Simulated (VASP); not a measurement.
# WSe2 in VASP: a series of runs, part 2 of 2

VASP 6.6.1. The steps go on from the part before.

### 3 Single point, PBE+D3(BJ) (layers slid over each other)

File INCAR:

```
  PREC = Accurate
  ENCUT = 400
  EDIFF = 1E-6
  ISMEAR = 0
  SIGMA = 0.05
  LREAL = False
  LASPH = True
  NELM = 120
  ALGO = Normal
  ISIF = 2
  LWAVE = False
  LCHARG = True
  LDIPOL = True
  IDIPOL = 3
  DIPOL = 0.5 0.5 0.420
  GGA = PE
  IVDW = 12
  LELF = True
  LVHAR = True
  LVACPOTAV = True
  NBANDS = 35
  GGA_COMPAT = False
  NELMDL = -8
```

File KPOINTS:

```
regular mesh
0
Gamma
  9 9 1
```

File POSCAR:

```
WSe2
1.0
    3.2857533156      0.0000000000      0.0000000000
   -1.6428766578      2.8455458419      0.0000000000
    0.0000000000      0.0000000000     24.2374187520
W Se
2 4
Direct
    0.0000000000      0.0000000000      0.2551573149
    1.0000000000      1.0000000000      0.5843470466
    0.3333333333      0.6666666667      0.3246512946
    0.3333333333      0.6666666667      0.1856633351
    0.6666666667      0.3333333333      0.6538410263
    0.6666666667      0.3333333333      0.5148530668
```

Potentials or basis: VASP PAW PBE potentials, release 64 (W_sv, Se).

On the command line:

```bash
> cat potpaw_PBE.64/W_sv/POTCAR potpaw_PBE.64/Se/POTCAR > POTCAR
> mpirun -np 1 vasp_std > vasp.out
```

OUTCAR:

```text
PREC = Accurate
   ENCUT = 400
   EDIFF = 1E-6
   ISMEAR = 0
   LREAL = False
   LASPH = True
   NELM = 120
   ISIF = 2
   GGA = PE
   IVDW = 12
   NELMDL = -8
 IVDW          = 12

 ion  position               nearest neighbor table
   1  0.000  0.000  0.255-   3 2.54   3 2.54   3 2.54   4 2.54   4 2.54   4 2.54
   2  0.000  0.000  0.584-   5 2.54   5 2.54   5 2.54   6 2.54   6 2.54   6 2.54
   3  0.333  0.667  0.325-   1 2.54   1 2.54   1 2.54
   4  0.333  0.667  0.186-   1 2.54   1 2.54   1 2.54
   5  0.667  0.333  0.654-   2 2.54   2 2.54   2 2.54
   6  0.667  0.333  0.515-   2 2.54   2 2.54   2 2.54

  LATTYP: Found a hexagonal cell.
 ALAT       =     3.2857533156
 C/A-ratio  =     7.3765180840

  Lattice vectors:

 A1 = (   3.2857533156,   0.0000000000,   0.0000000000)
 A2 = (  -1.6428766578,   2.8455458419,   0.0000000000)
 A3 = (   0.0000000000,   0.0000000000,  24.2374187520)

Analysis of symmetry for initial positions (statically):
=====================================================================
 Subroutine PRICEL returns:
 Original cell was already a primitive cell.

 Routine SETGRP: Setting up the symmetry group for a
 hexagonal supercell.

 Subroutine GETGRP returns: Found 12 space group operations
 (whereof  6 operations were pure point group operations)
 out of a pool of 24 trial point group operations.

The static configuration has the point symmetry C_3v.
 The point group associated with its full space group is D_3d.

Analysis of symmetry for dynamics (positions and initial velocities):
=====================================================================
 Subroutine PRICEL returns:
 Original cell was already a primitive cell.

 Routine SETGRP: Setting up the symmetry group for a
 hexagonal supercell.

 Subroutine GETGRP returns: Found 12 space group operations
 (whereof  6 operations were pure point group operations)
 out of a pool of 24 trial point group operations.

The dynamic configuration has the point symmetry C_3v.
 The point group associated with its full space group is D_3d.

 Subroutine INISYM returns: Found 12 space group operations
 (whereof  6 operations are pure point group operations),
 and found     1 'primitive' translations

----------------------------------------------------------------------------------------

                                     Primitive cell

  volume of cell :     226.6141

  direct lattice vectors                    reciprocal lattice vectors
     3.285753316  0.000000000  0.000000000     0.304344211  0.175713212  0.000000000
    -1.642876658  2.845545842  0.000000000     0.000000000  0.351426424  0.000000000
     0.000000000  0.000000000 24.237418752     0.000000000  0.000000000  0.041258519

  length of vectors
     3.285753316  3.285753316 24.237418752     0.351426424  0.351426424  0.041258519

  position of ions in fractional coordinates (direct lattice)
     0.000000000  0.000000000  0.255157315
     0.000000000  0.000000000  0.584347047
     0.333333333  0.666666667  0.324651295
     0.333333333  0.666666667  0.185663335
     0.666666667  0.333333333  0.653841026
     0.666666667  0.333333333  0.514853067

  ion indices of the primitive-cell ions
   primitive index   ion index
                 1           1
                 2           2
[... 43 lines left out ...]
  0.333333  0.222222  0.000000     12.000000
  0.333333  0.333333  0.000000      2.000000
   k-points           NKPTS =     12   k-points in BZ     NKDIM =     12   number of bands    NBANDS=     35
   number of dos      NEDOS =    301   number of ions     NIONS =      6
   total plane-waves  NPLWV =  92160
   dimension x,y,z NGX =    24 NGY =   24 NGZ =  160
   dimension x,y,z NGXF=    48 NGYF=   48 NGZF=  320
   ions per type =               2   4
   NGX,Y,Z   is equivalent  to a cutoff of  12.14, 12.14, 10.97 a.u.
   NGXF,Y,Z  is equivalent  to a cutoff of  24.29, 24.29, 21.95 a.u.
 SYSTEM =  unknown system
   PREC   = accura    normal or accurate (medium, high low for compatibility)
   ISTART =      0    job   : 0-new  1-cont  2-samecut
   ICHARG =      2    charge: 1-file 2-atom 10-const
   ISPIN  =      1    spin polarized calculation?
   LNONCOLLINEAR =      F non collinear calculations
   LSORBIT =      F    spin-orbit coupling
   LASPH  =      T    aspherical Exc in radial PAW
   ENCUT  =  400.0 eV  29.40 Ry    5.42 a.u.   5.36  5.36 39.53*2*pi/ulx,y,z
   NELM   =    120;   NELMIN=  2; NELMDL= -8     # of ELM steps
   EDIFF  = 0.1E-05   stopping-criterion for ELM
   LREAL  =      F    real-space projection
   EDIFFG = 0.1E-04   stopping-criterion for IOM
   NSW    =      0    number of steps for IOM
   IBRION =     -1    ionic relax: 0-MD 1-quasi-New 2-CG
   NFREE  =      0    steps in history (QN), initial steepest desc. (CG)
   ISIF   =      2    stress and relaxation
   ISYM   =      2    0-nonsym 1-usesym 2-fastsym
   POTIM  = 0.5000    time-step for ionic-motion
   TEBEG  =    0.0;   TEEND  =   0.0 temperature during run
   PSTRESS=    0.0 pullay stress
   NELECT =      52.0000    total number of electrons
   NUPDOWN=      -1.0000    fix difference up-down
   EMIN   =  10.00;   EMAX   =-10.00  energy-range for DOS
   EFERMI =   0.00;   METHOD = LEGACY
   ISMEAR =     0;   SIGMA  =   0.05  broadening in eV -4-tet -1-fermi 0-gaus
   EFERMI_NEDOS =   21; number of points for ismear=-14 and -15
   IALGO  =     38    algorithm
   IMIX   =      4    mixing-type and parameters
     AMIX     =   0.40;   BMIX     =  1.00
     AMIX_MAG =   1.60;   BMIX_MAG =  1.00
  volume/ion in A,a.u.               =      37.77       254.88
  Fermi-wavevector in a.u.,A,eV,Ry     =   1.002260  1.893996 13.667388  1.004525
  Thomas-Fermi vector in A             =   2.134735
   LORBIT       =      0    0 simple, 1 ext, 2 COOP (PROOUT), +10 PAW based schemes
   GGA     = PE    functional components
   LHFCALC =     F    Hartree Fock is set to
   AEXX    =    0.0000 exact exchange contribution
   IVDW    =    12    specifies the selected vdW correction
   LEPSILON=     F    determine dielectric tensor
   LRPA    =     F    only Hartree local field effects (RPA)
 non-spin polarized calculation
 Gauss-broadening in eV      SIGMA  =   0.05
  energy-cutoff  :      400.00
  volume of cell :      226.61
 maximum number of plane-waves:      4183
 NGX is ok and might be reduce to    24
   NGX = 11   NGY = 11   NGZ = 79

 dipolmoment           0.000000      0.000000      0.000023 electrons x Angstroem

 number of electron      51.9999992 magnetization

 dipolmoment           0.000000      0.000000     -0.000003 electrons x Angstroem

 Free energy of the ion-electron system (eV)
  ---------------------------------------------------
  ext. energy  EPLUGINS =         0.00000000
  ---------------------------------------------------
  free energy    TOTEN  =       -43.22546258 eV

  energy without entropy =      -43.22546258  energy(sigma->0) =      -43.22546258

 E-fermi :   1.1653     XC(G=0):  -6.3789

 val. band max:        0.8569671191   @ k =   0.3333   0.3333   0.0000
 cond. band min:       2.5127617305   @ k =   0.2222   0.1111   0.0000
 fundamental gap:      1.6557946114
 Fermi energy:         1.1653287484

 k-point     1 :       0.0000    0.0000    0.0000
  band No.  band energies     occupation
      1     -73.1832      2.00000
      2     -73.1831      2.00000
      3     -37.4273      2.00000
      4     -37.4272      2.00000
      5     -37.2939      2.00000
      6     -37.2939      2.00000
[... 445 lines left out ...]
     34       5.8514      0.00000
     35       6.4446      0.00000

------------------------ aborting loop because EDIFF is reached ----------------------------------------

 Edisp (eV)   -2.16903

 E8    (eV) :    -1.0012

  FORCE on cell =-STRESS in cart. coord.  units (eV):
  Direction    XX          YY          ZZ          XY          YZ          ZX
  --------------------------------------------------------------------------------------
  -------------------------------------------------------------------------------------
  Total       0.03771     0.03771    -0.28053     0.00000    -0.00000     0.00000
  in kB       0.26663     0.26663    -1.98337     0.00000    -0.00000     0.00000
  external pressure =       -0.48 kB  Pullay stress =        0.00 kB

 VOLUME and BASIS-vectors are now :
 -----------------------------------------------------------------------------
  energy-cutoff  :      400.00
  volume of cell :      226.61
      direct lattice vectors                 reciprocal lattice vectors
     3.285753316  0.000000000  0.000000000     0.304344211  0.175713212  0.000000000
    -1.642876658  2.845545842  0.000000000     0.000000000  0.351426424  0.000000000
     0.000000000  0.000000000 24.237418752     0.000000000  0.000000000  0.041258519

 POSITION                                       TOTAL-FORCE (eV/Angst)
 -----------------------------------------------------------------------------------
      0.00000      0.00000      6.18435        -0.000000     -0.000000      0.023660
      0.00000      0.00000     14.16306         0.000000      0.000000     -0.023660
     -0.00000      1.89703      7.86871         0.000000     -0.000000      0.117567
     -0.00000      1.89703      4.50000        -0.000000     -0.000000     -0.047255
      1.64288      0.94852     15.84742         0.000000      0.000000      0.047255
      1.64288      0.94852     12.47871        -0.000000      0.000000     -0.117567
 -----------------------------------------------------------------------------------
    total drift:                                0.000000      0.000000     -0.000098

  FREE ENERGIE OF THE ION-ELECTRON SYSTEM (eV)
  ---------------------------------------------------
  free  energy   TOTEN  =       -45.3944890879 eV

  energy  without entropy=      -45.3944890879  energy(sigma->0) =      -45.39448909

 vacuum level on the upper side and lower side of the slab         5.918         5.918
```

It took 1.9 min on 1 thread of Intel Xeon 8481C, shared host; peak memory 0.31 GiB.

What came out:

```yaml
Free_energy: -45.3945 eV
Largest_force: 0.118 eV/Å
Band_gap_on_the_k_mesh: 1.66 eV (least direct gap 1.67 eV)
Dispersion_energy_per_atom: -0.362 eV
```

Forces in eV/Å, atoms in the order of the input:
```
W    0.000  0.000  0.024
W    0.000  0.000 -0.024
Se   0.000  0.000  0.118
Se   0.000  0.000 -0.047
Se   0.000  0.000  0.047
Se   0.000  0.000 -0.118
```

Levels at points of the mesh, in eV from the valence-band top:
| k point | band 24 | band 25 | band 26 | band 27 | band 28 | band 29 |
| --- | --- | --- | --- | --- | --- | --- |
| (0.00, 0.00, 0.00) | -1.17 | -0.50 | -0.32 | 2.99 | 2.99 | 2.99 |

Caveat: the cell differs from its parent crystal (layers slid over each other); spin-orbit coupling is left out, which moves the levels of the heavy elements.

### 4 Single point, PBE+D3(BJ) (layers slid over each other)

File INCAR:

```
SYSTEM = WSe2
  PREC = Accurate
  ENCUT = 400
  EDIFF = 1E-6
  ISMEAR = 0
  SIGMA = 0.05
  LREAL = .FALSE.
  LASPH = .TRUE.
  NELM = 120
  ALGO = Normal
  ISIF = 2
  LWAVE = .FALSE.
  LCHARG = .FALSE.
  LDIPOL = .TRUE.
  IDIPOL = 3
  DIPOL = 0.5 0.5 0.420
  GGA = PE
  IVDW = 12
  NBANDS = 35
  GGA_COMPAT = .FALSE.
  NELMDL = -8
```

File KPOINTS:

```
regular mesh
0
G
  9 9 1
  0 0 0
```

File POSCAR:

```
WSe2
1.0
    3.2857533156      0.0000000000      0.0000000000
   -1.6428766578      2.8455458419      0.0000000000
    0.0000000000      0.0000000000     24.2374187520
W Se
2 4
Direct
    0.0000000000      0.0000000000      0.2551573149
    1.3333333333      0.6666666667      0.5843470466
    0.3333333333      0.6666666667      0.3246512946
    0.3333333333      0.6666666667      0.1856633351
    1.0000000000      0.0000000000      0.6538410263
    1.0000000000      0.0000000000      0.5148530668
```

On the command line:

```bash
> cat potpaw_PBE.64/W_sv/POTCAR potpaw_PBE.64/Se/POTCAR > POTCAR
> mpirun -np 1 vasp_std > vasp.out
```

Wall time 3.5 min (1 thread of Intel Xeon 8481C, shared host); peak memory 0.3 GiB.

Results (log left out):

| Item | Value |
| --- | --- |
| Free energy | -45.3952 eV |
| Largest force | 0.120 eV/Å |
| Band gap on the k mesh | 1.65 eV (least direct gap 1.66 eV) |
| Dispersion energy per atom | -0.362 eV |

Forces in eV/Å, atoms in the order of the input:
```
W    0.000  0.000  0.024
W    0.000  0.000 -0.024
Se   0.000  0.000  0.120
Se   0.000  0.000 -0.047
Se   0.000  0.000  0.047
Se   0.000  0.000 -0.120
```

Levels at points of the mesh, in eV from the valence-band top:
```csv
k point,band 22,band 23,band 24,band 25,band 26,band 27,band 28,band 29,band 30,band 31
"(0.00, 0.00, 0.00)",-1.18,-1.18,-1.18,-0.51,-0.33,2.98,2.98,2.99,2.99,3.14
```

Caveat: the cell differs from its parent crystal (layers slid over each other); spin-orbit coupling is left out, which moves the levels of the heavy elements.

### 5 Single point, PBE+D3(BJ) (layers slid over each other)

File INCAR:

```
PREC = Accurate ; ENCUT = 400
EDIFF = 1E-6 ; ISMEAR = 0
SIGMA = 0.05 ; LREAL = F
LASPH = T ; NELM = 120
ALGO = Normal ; ISIF = 2
LWAVE = F ; LCHARG = F
LDIPOL = T ; IDIPOL = 3
DIPOL = 0.5 0.5 0.399 ; GGA = PE
IVDW = 12 ; NBANDS = 35
GGA_COMPAT = F ; NELMDL = -8
```

File KPOINTS:

```
regular mesh
0
Gamma
  9 9 1
```

File POSCAR:

```
WSe2
1.0
    3.2857533156      0.0000000000      0.0000000000
   -1.6428766578      2.8455458419      0.0000000000
    0.0000000000      0.0000000000     24.2374187520
W Se
2 4
Direct
    0.0000000000      0.0000000000      0.2551573149
    1.0000000000      1.0000000000      0.5430885276
    0.3333333333      0.6666666667      0.3246512946
    0.3333333333      0.6666666667      0.1856633351
    0.6666666667      0.3333333333      0.6125825074
    0.6666666667      0.3333333333      0.4735945479
```

On the command line:

```bash
> cat potpaw_PBE.64/W_sv/POTCAR potpaw_PBE.64/Se/POTCAR > POTCAR
> mpirun -np 1 vasp_std > vasp.out
```

Wall time 3.5 min (1 thread of Intel Xeon 8481C, shared host); peak memory 0.31 GiB.

Results (log left out):

* Free energy: -45.5104 eV
* Largest force: 0.119 eV/Å
* Band gap on the k mesh: 1.58 eV (least direct gap 1.67 eV)
* Dispersion energy per atom: -0.384 eV

Forces in eV/Å, atoms in the order of the input:
```
W    0.000  0.000  0.041
W    0.000  0.000 -0.041
Se   0.000  0.000  0.119
Se   0.000  0.000 -0.045
Se   0.000  0.000  0.045
Se   0.000  0.000 -0.119
```

Levels at points of the mesh, in eV from the valence-band top:
```csv
k point,band 24,band 25,band 26,band 27,band 28,band 29
"(0.00, 0.00, 0.00)",-1.17,-0.57,-0.13,2.97,2.97,3.01
```

Caveat: the cell differs from its parent crystal (layers slid over each other); spin-orbit coupling is left out, which moves the levels of the heavy elements.

### 6 Overview

```tsv
cell	gap on the mesh (eV)	largest force (eV/Å)
as given, atomic positions A	1.20	0.23
as given, atomic positions B	1.66	0.12
as given, atomic positions C	1.65	0.12
as given, atomic positions D	1.58	0.12
```

Alike in all rows: task single point; level PBE+D3(BJ); potentials or basis VASP PAW PBE potentials, release 64 (W_sv, Se); no spin polarisation; k mesh 9 × 9 × 1; cutoff (eV) 400; smearing gaussian 0.05 eV.

Caveats: spin-orbit coupling is left out, which moves the levels of the heavy elements.

Total energies depend on the potentials used, so only differences within one code and one set of settings carry meaning.
